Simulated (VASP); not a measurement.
# AlGa7N8 (P1) in VASP: single point with PBEsol

Aim: the single point of AlGa7N8 with PBEsol.

Program: VASP 6.6.1. These are calculated values, not measurements. Logs are shortened: lines on timing, memory, paths and dates and some standing lists are left out, and cuts for length are marked.

## (1) The cell of the first run

The typed cell holds 64 atoms: a = 8.965 Å, b = 8.965 Å, c = 8.965 Å, α = 90.00°, β = 90.00°, γ = 90.00°.

## (2) Single point, PBEsol

The input, INCAR:

```
PREC = Accurate ; ENCUT = 700
EDIFF = 1E-6 ; ISMEAR = -1
SIGMA = 0.05 ; LREAL = Auto
LASPH = True ; NELM = 120
ALGO = Normal ; ISIF = 2
LWAVE = False ; LCHARG = False
GGA = PS ; NBANDS = 306
ISYM = -1 ; GGA_COMPAT = False
```

The input, KPOINTS:

```
explicit points
1
Reciprocal
  0.25000000   0.25000000   0.25000000 1
```

The input, POSCAR:

```
AlGa7N8
1.0
    8.9653640715      0.0000000000      0.0000000000
    0.0000000000      8.9653640715      0.0000000000
    0.0000000000      0.0000000000      8.9653640715
Ga Al N
28 4 32
Direct
    0.9999720000      0.9995770000      0.0022900000
    0.0002510000      0.9996660000      0.4972560000
    0.0004160000      0.5010260000      0.0008240000
    0.5000970000      0.0002650000      0.0016810000
    0.5002030000      0.0002100000      0.4983860000
    0.5001370000      0.5004090000      0.0003010000
    0.5001210000      0.5005950000      0.4996780000
    0.2497100000      0.2494510000      0.0009710000
    0.2494850000      0.2501940000      0.4986830000
    0.2495320000      0.7509460000      0.0015660000
    0.2482930000      0.7505480000      0.4983380000
    0.7501440000      0.2496350000      0.0010920000
    0.7511500000      0.2501640000      0.4990070000
    0.7512270000      0.7512510000      0.0016060000
    0.7517030000      0.7504400000      0.4982210000
    0.2497230000      0.0001070000      0.7497250000
    0.2485570000      0.5009750000      0.2505760000
    0.2491980000      0.5005710000      0.7490590000
    0.7504210000      0.0002310000      0.7497580000
    0.7518200000      0.5013000000      0.2509150000
    0.7510360000      0.5002900000      0.7491710000
    0.0003520000      0.2494710000      0.2506600000
    0.9999880000      0.2508830000      0.7490510000
    0.0003670000      0.7496740000      0.7490320000
    0.5001740000      0.2489790000      0.2502330000
    0.5000400000      0.2501690000      0.7498160000
    0.5001760000      0.7517860000      0.2502340000
    0.5000980000      0.7504750000      0.7498440000
    0.9998210000      0.5008740000      0.4987520000
    0.2492150000      0.9993280000      0.2501760000
    0.7508430000      0.9995610000      0.2497200000
    0.9998290000      0.7510290000      0.2505890000
    0.1279940000      0.1224920000      0.1284650000
    0.1245060000      0.1247190000      0.6239240000
    0.1218510000      0.6287920000      0.1282320000
    0.1220160000      0.6225750000      0.6212340000
    0.6284970000      0.1220940000      0.1281810000
    0.6251520000      0.1253210000      0.6242750000
    0.6252400000      0.6256140000      0.1255660000
    0.6258010000      0.6259340000      0.6240760000
    0.3746850000      0.3753780000      0.1256810000
    0.3749440000      0.3749720000      0.6243980000
    0.3722700000      0.8783880000      0.1282050000
    0.3745670000      0.8749190000      0.6238410000
    0.8757020000      0.3749900000      0.1252630000
    0.8781150000      0.3783150000      0.6212470000
    0.8754440000      0.8752020000      0.1315770000
    0.8756850000      0.8755230000      0.6243590000
    0.3714690000      0.1220190000      0.3717470000
    0.3752110000      0.1249460000      0.8752620000
    0.3753170000      0.6257210000      0.3746640000
    0.3742500000      0.6256750000      0.8752420000
    0.8720570000      0.1222490000      0.3716270000
    0.8758050000      0.1250750000      0.8753950000
    0.8816130000      0.6257920000      0.3747310000
    0.8751360000      0.6257170000      0.8754140000
    0.1217980000      0.3778950000      0.3777310000
    0.1250860000      0.3752880000      0.8755720000
    0.1248480000      0.8752520000      0.3686090000
    0.1245690000      0.8750300000      0.8751000000
    0.6252640000      0.3754360000      0.3746130000
    0.6256870000      0.3750370000      0.8750080000
    0.6285350000      0.8780420000      0.3719520000
    0.6252010000      0.8753960000      0.8756810000
```

Potentials or basis: VASP PAW PBE potentials, release 64 (Ga_d, Al, N).

Launch:

```console
$ cat potpaw_PBE.64/Ga_d/POTCAR potpaw_PBE.64/Al/POTCAR potpaw_PBE.64/N/POTCAR > POTCAR
$ mpirun -np 1 vasp_std > vasp.out
```

OUTCAR:

```text
PREC = Accurate
   ENCUT = 700
   EDIFF = 1E-6
   ISMEAR = -1
   LREAL = Auto
   LASPH = True
   NELM = 120
   ISIF = 2
   GGA = PS
   ISYM = -1

 ion  position               nearest neighbor table
   1  1.000  1.000  0.002-  60 1.95  54 1.95  33 1.95  47 1.96
   2  0.000  1.000  0.497-  48 1.95  34 1.95  53 1.95  59 1.96  32 3.14
   3  0.000  0.501  0.001-  45 1.94  56 1.94  58 1.94  35 1.95
   4  0.500  0.000  0.002-  64 1.95  50 1.95  43 1.95  37 1.95
   5  0.500  0.000  0.498-  38 1.95  44 1.95  63 1.95  49 1.95
   6  0.500  0.500  0.000-  39 1.94  41 1.95  52 1.95  62 1.95
   7  0.500  0.501  0.500-  51 1.94  61 1.94  40 1.94  42 1.94
   8  0.250  0.249  0.001-  41 1.94  50 1.94  58 1.95  33 1.95
[... 18 lines left out ...]
  27  0.500  0.752  0.250-  51 1.94  39 1.95  63 1.95  43 1.95
  28  0.500  0.750  0.750-  64 1.95  44 1.95  40 1.95  52 1.95
  29  1.000  0.501  0.499-  57 1.89  36 1.90  46 1.90  55 1.90  32 3.16
  30  0.249  0.999  0.250-  43 1.89  33 1.90  49 1.90  59 1.90  32 3.16
  31  0.751  1.000  0.250-  53 1.89  63 1.89  37 1.90  47 1.90  32 3.15
  32  1.000  0.751  0.251-  35 1.90  59 1.90  47 1.90  55 1.90   2 3.14  31 3.15  30 3.16  29 3.16

  33  0.128  0.122  0.128-  30 1.90   8 1.95  22 1.95   1 1.95
  34  0.125  0.125  0.624-  16 1.94   9 1.94  23 1.95   2 1.95
  35  0.122  0.629  0.128-  32 1.90  10 1.95   3 1.95  17 1.95
  36  0.122  0.623  0.621-  29 1.90  24 1.95  18 1.95  11 1.95
  37  0.628  0.122  0.128-  31 1.90  12 1.95   4 1.95  25 1.95
  38  0.625  0.125  0.624-  26 1.94  19 1.95   5 1.95  13 1.95
[... 24 lines left out ...]
  63  0.629  0.878  0.372-  31 1.89  27 1.95   5 1.95  15 1.95
  64  0.625  0.875  0.876-  28 1.95   4 1.95  19 1.95  14 1.95

IMPORTANT INFORMATION: All symmetrisations will be switched off!
NOSYMM: (Re-)initialisation of all symmetry stuff for point group C_1.

----------------------------------------------------------------------------------------

                                     Primitive cell

  volume of cell :     720.6158

  direct lattice vectors                    reciprocal lattice vectors
     8.965364071  0.000000000  0.000000000     0.111540367  0.000000000  0.000000000
     0.000000000  8.965364071  0.000000000     0.000000000  0.111540367  0.000000000
     0.000000000  0.000000000  8.965364071     0.000000000  0.000000000  0.111540367

  length of vectors
     8.965364071  8.965364071  8.965364071     0.111540367  0.111540367  0.111540367

  position of ions in fractional coordinates (direct lattice)
     0.999972000  0.999577000  0.002290000
     0.000251000  0.999666000  0.497256000
     0.000416000  0.501026000  0.000824000
     0.500097000  0.000265000  0.001681000
     0.500203000  0.000210000  0.498386000
     0.500137000  0.500409000  0.000301000
[... 56 lines left out ...]
     0.628535000  0.878042000  0.371952000
     0.625201000  0.875396000  0.875681000

  ion indices of the primitive-cell ions
   primitive index   ion index
                 1           1
                 2           2
                 3           3
                 4           4
                 5           5
                 6           6
[... 56 lines left out ...]
                63          63
                64          64

----------------------------------------------------------------------------------------

 KPOINTS: explicit points

Read explicit list of k-points.

 Found      1 k-points:

 Following reciprocal coordinates:
            Coordinates               Weight
  0.250000  0.250000  0.250000      1.000000
   k-points           NKPTS =      1   k-points in BZ     NKDIM =      1   number of bands    NBANDS=    306
   number of dos      NEDOS =    301   number of ions     NIONS =     64
   total plane-waves  NPLWV = 512000
   dimension x,y,z NGX =    80 NGY =   80 NGZ =   80
   dimension x,y,z NGXF=   160 NGYF=  160 NGZF=  160
   ions per type =              28   4  32
   NGX,Y,Z   is equivalent  to a cutoff of  14.83, 14.83, 14.83 a.u.
   NGXF,Y,Z  is equivalent  to a cutoff of  29.67, 29.67, 29.67 a.u.
 SYSTEM =  unknown system
   PREC   = accura    normal or accurate (medium, high low for compatibility)
   ISTART =      0    job   : 0-new  1-cont  2-samecut
   ICHARG =      2    charge: 1-file 2-atom 10-const
   ISPIN  =      1    spin polarized calculation?
   LNONCOLLINEAR =      F non collinear calculations
   LSORBIT =      F    spin-orbit coupling
   LASPH  =      T    aspherical Exc in radial PAW
   ENCUT  =  700.0 eV  51.45 Ry    7.17 a.u.  19.34 19.34 19.34*2*pi/ulx,y,z
   NELM   =    120;   NELMIN=  2; NELMDL= -5     # of ELM steps
   EDIFF  = 0.1E-05   stopping-criterion for ELM
   LREAL  =      T    real-space projection
   EDIFFG = 0.1E-04   stopping-criterion for IOM
   NSW    =      0    number of steps for IOM
   IBRION =     -1    ionic relax: 0-MD 1-quasi-New 2-CG
   NFREE  =      0    steps in history (QN), initial steepest desc. (CG)
   ISIF   =      2    stress and relaxation
   ISYM   =     -1    0-nonsym 1-usesym 2-fastsym
   POTIM  = 0.5000    time-step for ionic-motion
   TEBEG  =    0.0;   TEEND  =   0.0 temperature during run
   PSTRESS=    0.0 pullay stress
   NELECT =     536.0000    total number of electrons
   NUPDOWN=      -1.0000    fix difference up-down
   EMIN   =  10.00;   EMAX   =-10.00  energy-range for DOS
   EFERMI =   0.00;   METHOD = LEGACY
   ISMEAR =    -1;   SIGMA  =   0.05  broadening in eV -4-tet -1-fermi 0-gaus
   EFERMI_NEDOS =   21; number of points for ismear=-14 and -15
   IALGO  =     38    algorithm
   IMIX   =      4    mixing-type and parameters
     AMIX     =   0.40;   BMIX     =  1.00
     AMIX_MAG =   1.60;   BMIX_MAG =  1.00
  volume/ion in A,a.u.               =      11.26        75.98
  Fermi-wavevector in a.u.,A,eV,Ry     =   1.483298  2.803027 29.935182  2.200174
  Thomas-Fermi vector in A             =   2.596977
   LORBIT       =      0    0 simple, 1 ext, 2 COOP (PROOUT), +10 PAW based schemes
   GGA     = PS    functional components
   LHFCALC =     F    Hartree Fock is set to
   AEXX    =    0.0000 exact exchange contribution
   IVDW    =     0    specifies the selected vdW correction
   LEPSILON=     F    determine dielectric tensor
   LRPA    =     F    only Hartree local field effects (RPA)
 non-spin polarized calculation
  energy-cutoff  :      700.00
  volume of cell :      720.62
 maximum number of plane-waves:     30298
 NGX is ok and might be reduce to    80

 number of electron     536.0000096 magnetization

 Free energy of the ion-electron system (eV)
  ---------------------------------------------------
  ext. energy  EPLUGINS =         0.00000000
  ---------------------------------------------------
  free energy    TOTEN  =      -430.00298359 eV

  energy without entropy =     -430.00298359  energy(sigma->0) =     -430.00298359

 E-fermi :   6.4054     XC(G=0): -11.8406

 val. band max:        5.1515547900   @ k =   0.2500   0.2500   0.2500
 cond. band min:       8.3749860969   @ k =   0.2500   0.2500   0.2500
 fundamental gap:      3.2234313070
 Fermi energy:         6.4054068180

 k-point     1 :       0.2500    0.2500    0.2500
  band No.  band energies     occupation
      1     -10.4001      2.00000
      2     -10.0355      2.00000
      3     -10.0132      2.00000
      4      -9.9994      2.00000
      5      -9.8098      2.00000
      6      -9.7864      2.00000
[... 272 lines left out ...]
    279      10.1831      0.00000
    280      10.4798      0.00000
 [bands above 280 left out]

------------------------ aborting loop because EDIFF is reached ----------------------------------------

  FORCE on cell =-STRESS in cart. coord.  units (eV):
  Direction    XX          YY          ZZ          XY          YZ          ZX
  --------------------------------------------------------------------------------------
  -------------------------------------------------------------------------------------
  Total       -1.2922374     -1.2677425     -1.4544010     -1.6118970     -1.6176946     -1.5993273
  in kB       -2.8730890     -2.8186285     -3.2336348     -3.5838026     -3.5966926     -3.5558559
  external PRESSURE =      -2.9751174 kB  Pullay stress =       0.0000000 kB

 VOLUME and BASIS-vectors are now :
 -----------------------------------------------------------------------------
  energy-cutoff  :      700.00
  volume of cell :      720.62
      direct lattice vectors                 reciprocal lattice vectors
     8.965364071  0.000000000  0.000000000     0.111540367  0.000000000  0.000000000
     0.000000000  8.965364071  0.000000000     0.000000000  0.111540367  0.000000000
     0.000000000  0.000000000  8.965364071     0.000000000  0.000000000  0.111540367

 POSITION                                       TOTAL-FORCE (eV/Angst)
 -----------------------------------------------------------------------------------
      8.96511      8.96157      0.02053         0.014584      0.010657      0.000567
      0.00225      8.96237      4.45808        -0.009339     -0.000096      0.018859
      0.00373      4.49188      0.00739         0.000905      0.001109      0.010664
      4.48355      0.00238      0.01507        -0.002795      0.005541     -0.009556
      4.48450      0.00188      4.46821        -0.009768     -0.009511     -0.018251
      4.48391      4.48635      0.00270         0.007846      0.008658      0.010587
[... 56 lines left out ...]
      5.63505      7.87197      3.33469         0.007936     -0.007519      0.027841
      5.60515      7.84824      7.85080         0.002887     -0.009425      0.000489
 -----------------------------------------------------------------------------------
    total drift:                               -0.012662     -0.035014      0.023658

  FREE ENERGIE OF THE ION-ELECTRON SYSTEM (eV)
  ---------------------------------------------------
  free  energy   TOTEN  =      -430.0029835909 eV

  energy  without entropy=     -430.0029835908  energy(sigma->0) =     -430.00298359
```

Run time: 32 min. Hardware: 1 thread of Intel Xeon 8259CL, shared host; peak memory 1.1 GiB.

What came out:

* Free energy: -430.0030 eV
* Pressure: -0.3 GPa
* Largest force: 0.032 eV/Å
* Band gap on the k mesh: 3.22 eV

Forces in eV/Å, atoms in the order of the input:
```
Ga   0.015  0.011  0.001
Ga  -0.009  0.000  0.019
Ga   0.001  0.001  0.011
Ga  -0.003  0.006 -0.010
Ga  -0.010 -0.010 -0.018
Ga   0.008  0.009  0.011
Ga   0.006 -0.004 -0.014
Ga   0.009  0.005 -0.002
Ga   0.003 -0.009  0.010
Ga  -0.002  0.002  0.016
Ga   0.008 -0.001 -0.013
Ga   0.025 -0.001 -0.013
Ga  -0.012 -0.005  0.009
Ga  -0.008  0.002 -0.003
Ga   0.004  0.013 -0.017
Ga   0.002  0.011 -0.001
Ga   0.003 -0.003  0.002
Ga   0.011 -0.006  0.009
Ga   0.011  0.003  0.008
Ga  -0.016 -0.017 -0.021
Ga  -0.005  0.005  0.019
Ga   0.003 -0.002  0.000
Ga   0.004 -0.017  0.019
Ga  -0.010  0.017  0.018
Ga  -0.006 -0.005 -0.012
Ga   0.007 -0.010  0.010
Ga  -0.006 -0.008 -0.015
Ga   0.008  0.014 -0.007
Al  -0.009 -0.004 -0.005
Al  -0.012  0.002 -0.014
Al  -0.012 -0.012 -0.007
Al  -0.001 -0.019 -0.010
N   -0.004  0.027  0.008
N    0.000  0.001 -0.005
N    0.005 -0.011 -0.019
N    0.004  0.000  0.006
N   -0.009  0.008  0.002
N    0.010  0.019  0.007
N    0.002 -0.003  0.003
N   -0.014 -0.006  0.004
N   -0.004  0.000 -0.002
N   -0.002  0.006  0.000
N    0.013 -0.014 -0.007
N    0.001 -0.005  0.010
N   -0.012  0.007 -0.003
N   -0.002 -0.005  0.001
N   -0.005  0.003  0.004
N    0.003  0.000  0.002
N   -0.009  0.014  0.002
N    0.010  0.005  0.000
N   -0.001 -0.001  0.007
N   -0.002 -0.008 -0.001
N    0.005  0.004  0.003
N   -0.015  0.005 -0.008
N    0.012  0.018  0.023
N   -0.003 -0.002 -0.017
N    0.012 -0.005 -0.014
N   -0.004 -0.003 -0.004
N    0.015 -0.002  0.013
N   -0.009 -0.008 -0.016
N   -0.001  0.000  0.005
N   -0.014  0.005 -0.011
N    0.008 -0.008  0.028
N    0.003 -0.009  0.000
```

Caveat: the PAW data sets were made with another functional, which shifts forces and pressure a little; a shifted mesh leaves out Γ, where band edges can lie.
